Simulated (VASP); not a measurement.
Input of a VASP 6.6.1 run:

INCAR

```
SYSTEM = Mg
PREC = Accurate ; ENCUT = 600
EDIFF = 1E-6 ; ISMEAR = -1
SIGMA = 0.05 ; LREAL = .FALSE.
LASPH = .TRUE. ; NELM = 120
ALGO = Normal ; ISIF = 2
LWAVE = .FALSE. ; LCHARG = .TRUE.
LELF = .TRUE. ; LVHAR = .TRUE.
NBANDS = 7 ; GGA_COMPAT = .FALSE.
```

Contents of KPOINTS:

```
Automatic mesh
0
G
  10 10 6
  0 0 0
```

POSCAR

```
Mg
1.0
    3.4729900000      0.0000000000      0.0000000000
   -1.7364950000      3.0076980000      0.0000000000
    0.0000000000      0.0000000000      4.6284270000
Mg
1
Direct
    0.0000000000      0.0000000000      0.0000000000
```

Potentials or basis: VASP PAW LDA potentials, release 64 (Mg).

The run is started by

```console
$ cat potpaw_LDA.64/Mg/POTCAR > POTCAR
$ mpirun -np 1 vasp_std > vasp.out
```

(1) Estimate the pressure.

(2) What does it give for the band gap on the k mesh?

Results:

(1) -4.1 GPa.

(2) zero (bands 1 and 2 overlap by 1.69 eV).

Caveat: the cell stands under tension.

Timing: the LDA single point behind this needed 16 s of wall time on one MPI rank of Intel Xeon Platinum 8375C (Ice Lake). The host was shared with other jobs, which can slow a run.
